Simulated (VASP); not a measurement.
# AlGa3N4 (P-43m) in VASP: relaxation of the atoms with PBEsol

Aim: the relaxation of the atoms of AlGa3N4 with PBEsol.

Everything below comes from runs of VASP 6.6.1. Logs are shortened: lines on timing, memory, paths and dates and some standing lists are left out, and cuts for length are marked.

**1. The cell of the first run**

Symmetry: P-43m, No. 215, cubic system. The conventional cell has a = 4.376 Å, b = 4.376 Å, c = 4.376 Å, α = 90.00°, β = 90.00°, γ = 90.00°. Al (site symmetry -43m) has 4 N at 1.86 Å within 2.5 Å. Within 2.5 Å of Ga (site symmetry -42m) lie 4 N at 1.91 Å. N (site symmetry 3m) has 1 Al at 1.86 Å and 3 Ga at 1.91 Å within 2.5 Å.

**2. Relaxation of the atoms, PBEsol (10.48 Å³/atom)**

INCAR

```
SYSTEM = AlGa3N4
  PREC = Accurate
  ENCUT = 520
  EDIFF = 1E-6
  ISMEAR = 0
  SIGMA = 0.02
  LREAL = .False.
  LASPH = .True.
  NELM = 60
  ALGO = Normal
  ISIF = 2
  LWAVE = .False.
  LCHARG = .False.
  GGA = PS
  IBRION = 2
  NSW = 50
  EDIFFG = -0.01
```

KPOINTS

```
regular mesh
0
Gamma
  6 6 6
  0 0 0
```

POSCAR

```
AlGa3N4
1.0
    4.3764262438      0.0000000000      0.0000000000
    0.0000000000      4.3764262438      0.0000000000
    0.0000000000      0.0000000000      4.3764262438
Al Ga N
1 3 4
Direct
    0.0000000000      0.0000000000      0.0000000000
    0.5000000000      0.5000000000      0.0000000000
    0.5000000000      0.0000000000      0.5000000000
    0.0000000000      0.5000000000      0.5000000000
    0.7550309220      0.7550309220      0.2449690780
    0.7550309220      0.2449690780      0.7550309220
    0.2449690780      0.7550309220      0.7550309220
    0.2449690780      0.2449690780      0.2449690780
```

Potentials or basis: VASP PAW PBE potentials, release 64 (Al, Ga_d, N).

Command:

```console
$ cat potpaw_PBE.64/Al/POTCAR potpaw_PBE.64/Ga_d/POTCAR potpaw_PBE.64/N/POTCAR > POTCAR
$ mpirun -np 1 vasp_std > vasp.out
```

OUTCAR:

```text
SYSTEM = AlGa3N4
   PREC = Accurate
   ENCUT = 520
   EDIFF = 1E-6
   ISMEAR = 0
   LREAL = .False.
   LASPH = .True.
   NELM = 60
   ISIF = 2
   GGA = PS
   IBRION = 2
   NSW = 50
   EDIFFG = -0.01

 ion  position               nearest neighbor table
   1  0.000  0.000  0.000-   5 1.86   6 1.86   7 1.86   8 1.86   3 3.09   4 3.09   2 3.09   3 3.09
                             4 3.09   2 3.09   4 3.09   4 3.09   2 3.09   3 3.09   3 3.09   2 3.09
   2  0.500  0.500  0.000-   5 1.91   6 1.91   7 1.91   8 1.91   1 3.09   1 3.09   1 3.09   1 3.09

   3  0.500  0.000  0.500-   5 1.91   6 1.91   7 1.91   8 1.91   1 3.09   1 3.09   1 3.09   1 3.09

   4  0.000  0.500  0.500-   5 1.91   6 1.91   7 1.91   8 1.91   1 3.09   1 3.09   1 3.09   1 3.09

   5  0.755  0.755  0.245-   1 1.86   3 1.91   4 1.91   2 1.91
   6  0.755  0.245  0.755-   1 1.86   3 1.91   4 1.91   2 1.91
   7  0.245  0.755  0.755-   1 1.86   3 1.91   4 1.91   2 1.91
   8  0.245  0.245  0.245-   1 1.86   3 1.91   4 1.91   2 1.91

  LATTYP: Found a simple cubic cell.
 ALAT       =     4.3764262438

  Lattice vectors:

 A1 = (   4.3764262438,   0.0000000000,   0.0000000000)
 A2 = (   0.0000000000,   4.3764262438,   0.0000000000)
 A3 = (   0.0000000000,   0.0000000000,   4.3764262438)

Analysis of symmetry for initial positions (statically):
=====================================================================
 Subroutine PRICEL returns:
 Original cell was already a primitive cell.

 Routine SETGRP: Setting up the symmetry group for a
 simple cubic supercell.

 Subroutine GETGRP returns: Found 24 space group operations
 (whereof 24 operations were pure point group operations)
 out of a pool of 48 trial point group operations.

The static configuration has the point symmetry T_d .

Analysis of symmetry for dynamics (positions and initial velocities):
=====================================================================
 Subroutine PRICEL returns:
 Original cell was already a primitive cell.

 Routine SETGRP: Setting up the symmetry group for a
 simple cubic supercell.

 Subroutine GETGRP returns: Found 24 space group operations
 (whereof 24 operations were pure point group operations)
 out of a pool of 48 trial point group operations.

The dynamic configuration has the point symmetry T_d .

 Subroutine INISYM returns: Found 24 space group operations
 (whereof 24 operations are pure point group operations),
 and found     1 'primitive' translations

----------------------------------------------------------------------------------------

                                     Primitive cell

  volume of cell :      83.8222

  direct lattice vectors                    reciprocal lattice vectors
     4.376426244  0.000000000  0.000000000     0.228496939  0.000000000  0.000000000
     0.000000000  4.376426244  0.000000000     0.000000000  0.228496939  0.000000000
     0.000000000  0.000000000  4.376426244     0.000000000  0.000000000  0.228496939

  length of vectors
     4.376426244  4.376426244  4.376426244     0.228496939  0.228496939  0.228496939

  position of ions in fractional coordinates (direct lattice)
     0.000000000  0.000000000  0.000000000
     0.500000000  0.500000000  0.000000000
     0.500000000  0.000000000  0.500000000
     0.000000000  0.500000000  0.500000000
     0.755030922  0.755030922  0.244969078
     0.755030922  0.244969078  0.755030922
     0.244969078  0.755030922  0.755030922
     0.244969078  0.244969078  0.244969078

  ion indices of the primitive-cell ions
   primitive index   ion index
                 1           1
                 2           2
                 3           3
                 4           4
                 5           5
                 6           6
                 7           7
                 8           8

----------------------------------------------------------------------------------------

 KPOINTS: regular mesh

Automatic generation of k-mesh.
 Grid dimensions read from file:
 generate k-points for:    6    6    6

 Generating k-lattice:

  Cartesian coordinates                     Fractional coordinates (reciprocal lattice)
     0.038082823  0.000000000  0.000000000     0.166666667  0.000000000  0.000000000
     0.000000000  0.038082823  0.000000000     0.000000000  0.166666667  0.000000000
     0.000000000  0.000000000  0.038082823     0.000000000  0.000000000  0.166666667

  Length of vectors
     0.038082823  0.038082823  0.038082823

  Shift w.r.t. Gamma in fractional coordinates (k-lattice)
     0.000000000  0.000000000  0.000000000

 Subroutine IBZKPT returns following result:
 ===========================================

 Found     20 irreducible k-points:

 Following reciprocal coordinates:
            Coordinates               Weight
  0.000000  0.000000  0.000000      1.000000
  0.166667  0.000000  0.000000      6.000000
  0.333333  0.000000  0.000000      6.000000
  0.500000  0.000000  0.000000      3.000000
  0.166667  0.166667  0.000000     12.000000
  0.333333  0.166667  0.000000     24.000000
[... 12 lines left out ...]
  0.500000  0.500000  0.333333      6.000000
  0.500000  0.500000  0.500000      1.000000
   k-points           NKPTS =     20   k-points in BZ     NKDIM =     20   number of bands    NBANDS=     37
   number of dos      NEDOS =    301   number of ions     NIONS =      8
   total plane-waves  NPLWV =  46656
   dimension x,y,z NGX =    36 NGY =   36 NGZ =   36
   dimension x,y,z NGXF=    72 NGYF=   72 NGZF=   72
   ions per type =               1   3   4
   NGX,Y,Z   is equivalent  to a cutoff of  13.68, 13.68, 13.68 a.u.
   NGXF,Y,Z  is equivalent  to a cutoff of  27.35, 27.35, 27.35 a.u.
 SYSTEM =  AlGa3N4
   PREC   = accura    normal or accurate (medium, high low for compatibility)
   ISTART =      0    job   : 0-new  1-cont  2-samecut
   ICHARG =      2    charge: 1-file 2-atom 10-const
   ISPIN  =      1    spin polarized calculation?
   LNONCOLLINEAR =      F non collinear calculations
   LSORBIT =      F    spin-orbit coupling
   LASPH  =      T    aspherical Exc in radial PAW
   ENCUT  =  520.0 eV  38.22 Ry    6.18 a.u.   8.14  8.14  8.14*2*pi/ulx,y,z
   NELM   =     60;   NELMIN=  2; NELMDL= -5     # of ELM steps
   EDIFF  = 0.1E-05   stopping-criterion for ELM
   LREAL  =      F    real-space projection
   EDIFFG = -.1E-01   stopping-criterion for IOM
   NSW    =     50    number of steps for IOM
   IBRION =      2    ionic relax: 0-MD 1-quasi-New 2-CG
   NFREE  =      1    steps in history (QN), initial steepest desc. (CG)
   ISIF   =      2    stress and relaxation
   ISYM   =      2    0-nonsym 1-usesym 2-fastsym
   POTIM  = 0.5000    time-step for ionic-motion
   TEBEG  =    0.0;   TEEND  =   0.0 temperature during run
   PSTRESS=    0.0 pullay stress
   NELECT =      62.0000    total number of electrons
   NUPDOWN=      -1.0000    fix difference up-down
   EMIN   =  10.00;   EMAX   =-10.00  energy-range for DOS
   EFERMI =   0.00;   METHOD = LEGACY
   ISMEAR =     0;   SIGMA  =   0.02  broadening in eV -4-tet -1-fermi 0-gaus
   EFERMI_NEDOS =   21; number of points for ismear=-14 and -15
   IALGO  =     38    algorithm
   IMIX   =      4    mixing-type and parameters
     AMIX     =   0.40;   BMIX     =  1.00
     AMIX_MAG =   1.60;   BMIX_MAG =  1.00
  volume/ion in A,a.u.               =      10.48        70.71
  Fermi-wavevector in a.u.,A,eV,Ry     =   1.480536  2.797808 29.823811  2.191988
  Thomas-Fermi vector in A             =   2.594558
   LORBIT       =      0    0 simple, 1 ext, 2 COOP (PROOUT), +10 PAW based schemes
   GGA     = PS    functional components
   LHFCALC =     F    Hartree Fock is set to
   AEXX    =    0.0000 exact exchange contribution
   IVDW    =     0    specifies the selected vdW correction
   LEPSILON=     F    determine dielectric tensor
   LRPA    =     F    only Hartree local field effects (RPA)
 conjugate gradient relaxation of ions
 non-spin polarized calculation
 Gauss-broadening in eV      SIGMA  =   0.02
  energy-cutoff  :      520.00
  volume of cell :       83.82
 maximum number of plane-waves:      2301
 NGX is ok and might be reduce to    36

 number of electron      61.9999997 magnetization

 Free energy of the ion-electron system (eV)
  ---------------------------------------------------
  ext. energy  EPLUGINS =         0.00000000
  ---------------------------------------------------
  free energy    TOTEN  =       -54.75660563 eV

  energy without entropy =      -54.75660563  energy(sigma->0) =      -54.75660563

 E-fermi :   6.0835     XC(G=0): -12.0651

 val. band max:        5.9832432179   @ k =   0.0000   0.0000   0.0000
 cond. band min:       8.7267157347   @ k =   0.0000   0.0000   0.0000
 fundamental gap:      2.7434725168
 Fermi energy:         6.0834993693

 k-point     1 :       0.0000    0.0000    0.0000
  band No.  band energies     occupation
      1     -10.2079      2.00000
      2      -8.6445      2.00000
      3      -8.6445      2.00000
      4      -8.6445      2.00000
      5      -7.1734      2.00000
      6      -7.1361      2.00000
[... 29 lines left out ...]
     36      12.7839      0.00000
     37      12.7839      0.00000

 k-point     2 :       0.1667    0.0000    0.0000
  band No.  band energies     occupation
      1     -10.0824      2.00000
      2      -8.6994      2.00000
      3      -8.6468      2.00000
      4      -8.6468      2.00000
      5      -7.1655      2.00000
      6      -7.1322      2.00000
[... 29 lines left out ...]
     36      13.0303      0.00000
     37      13.3243      0.00000

 k-point     3 :       0.3333    0.0000    0.0000
  band No.  band energies     occupation
      1      -9.7385      2.00000
      2      -8.8976      2.00000
      3      -8.6517      2.00000
      4      -8.6517      2.00000
      5      -7.1354      2.00000
      6      -7.1137      2.00000
[... 29 lines left out ...]
     36      13.5705      0.00000
     37      14.5412      0.00000

 k-point     4 :       0.5000    0.0000    0.0000
  band No.  band energies     occupation
      1      -9.3367      2.00000
      2      -9.2255      2.00000
      3      -8.6541      2.00000
      4      -8.6541      2.00000
      5      -7.1036      2.00000
      6      -7.0794      2.00000
[... 29 lines left out ...]
     36      14.1528      0.00000
     37      14.2115      0.00000
[... 523 lines left out ...]
      1      -9.0709      2.00000
      2      -8.9302      2.00000
      3      -8.8396      2.00000
      4      -8.7919      2.00000
      5      -7.1474      2.00000
      6      -7.1347      2.00000
[... 29 lines left out ...]
     36      13.7584      0.00000
     37      14.0343      0.00000

 k-point    19 :       0.5000    0.5000    0.3333
  band No.  band energies     occupation
      1      -9.0394      2.00000
      2      -8.8635      2.00000
      3      -8.8635      2.00000
      4      -8.8493      2.00000
      5      -7.1412      2.00000
      6      -7.1412      2.00000
[... 29 lines left out ...]
     36      14.4658      0.00000
     37      14.7857      0.00000

 k-point    20 :       0.5000    0.5000    0.5000
  band No.  band energies     occupation
      1      -9.0441      2.00000
      2      -8.8567      2.00000
      3      -8.8567      2.00000
      4      -8.8567      2.00000
      5      -7.1458      2.00000
      6      -7.1458      2.00000
[... 29 lines left out ...]
     36      15.2372      0.00000
     37      15.2375      0.00000

------------------------ aborting loop because EDIFF is reached ----------------------------------------

  FORCE on cell =-STRESS in cart. coord.  units (eV):
  Direction    XX          YY          ZZ          XY          YZ          ZX
  --------------------------------------------------------------------------------------
  -------------------------------------------------------------------------------------
  Total        6.9770470      6.9770470      6.9770470     -0.0000000      0.0000000     -0.0000000
  in kB      133.3593246    133.3593246    133.3593246     -0.0000000      0.0000000     -0.0000000
  external PRESSURE =     133.3593246 kB  Pullay stress =       0.0000000 kB

 VOLUME and BASIS-vectors are now :
 -----------------------------------------------------------------------------
  energy-cutoff  :      520.00
  volume of cell :       83.82
      direct lattice vectors                 reciprocal lattice vectors
     4.376426244  0.000000000  0.000000000     0.228496939  0.000000000  0.000000000
     0.000000000  4.376426244  0.000000000     0.000000000  0.228496939  0.000000000
     0.000000000  0.000000000  4.376426244     0.000000000  0.000000000  0.228496939

 POSITION                                       TOTAL-FORCE (eV/Angst)
 -----------------------------------------------------------------------------------
      0.00000      0.00000      0.00000         0.000000     -0.000000     -0.000000
      2.18821      2.18821      0.00000        -0.000000     -0.000000     -0.000000
      2.18821      0.00000      2.18821         0.000000     -0.000000     -0.000000
      0.00000      2.18821      2.18821         0.000000     -0.000000     -0.000000
      3.30434      3.30434      1.07209         0.000045      0.000045     -0.000045
      3.30434      1.07209      3.30434         0.000045     -0.000045      0.000045
      1.07209      3.30434      3.30434        -0.000045      0.000045      0.000045
      1.07209      1.07209      1.07209        -0.000045     -0.000045     -0.000045
 -----------------------------------------------------------------------------------
    total drift:                               -0.000000     -0.000000     -0.000000

  FREE ENERGIE OF THE ION-ELECTRON SYSTEM (eV)
  ---------------------------------------------------
  free  energy   TOTEN  =       -54.7566056347 eV

  energy  without entropy=      -54.7566056347  energy(sigma->0) =      -54.75660563

 reached required accuracy - stopping structural energy minimisation
```

It took 62 s on 1 thread of AMD EPYC 7R13 (Zen 3), shared host; peak memory 0.19 GiB.

What came out:

```
Free energy             : -54.7566 eV
Pressure after relaxing : 13.3 GPa
Band gap on the k mesh  : 2.74 eV
```

Final structure:
```cif
data_structure
_symmetry_space_group_name_H-M 'P 1'
_symmetry_Int_Tables_number 1
_cell_length_a 4.3764
_cell_length_b 4.3764
_cell_length_c 4.3764
_cell_angle_alpha 90.000
_cell_angle_beta 90.000
_cell_angle_gamma 90.000
_cell_volume 83.82
loop_
_atom_site_label
_atom_site_type_symbol
_atom_site_fract_x
_atom_site_fract_y
_atom_site_fract_z
_atom_site_occupancy
Al1 Al 0.00000 0.00000 0.00000 1
Ga1 Ga 0.50000 0.50000 0.00000 1
Ga2 Ga 0.50000 0.00000 0.50000 1
Ga3 Ga 0.00000 0.50000 0.50000 1
N1 N 0.75503 0.75503 0.24497 1
N2 N 0.75503 0.24497 0.75503 1
N3 N 0.24497 0.75503 0.75503 1
N4 N 0.24497 0.24497 0.24497 1
```

Levels at points of the mesh, in eV from the valence-band top:
| k point | band 29 | band 30 | band 31 | band 32 | band 33 | band 34 |
| --- | --- | --- | --- | --- | --- | --- |
| (0.00, 0.00, 0.00) | 0.00 | 0.00 | 0.00 | 2.74 | 3.37 | 3.37 |
| (0.50, 0.00, 0.00) | -1.60 | -1.27 | -1.27 | 5.10 | 5.20 | 6.28 |
| (0.50, 0.50, 0.00) | -1.00 | -1.00 | -0.66 | 7.11 | 7.36 | 7.36 |
| (0.50, 0.50, 0.50) | -0.72 | -0.72 | -0.72 | 5.40 | 5.40 | 5.40 |

Caveat: the PAW data sets were made with another functional, which shifts forces and pressure a little.
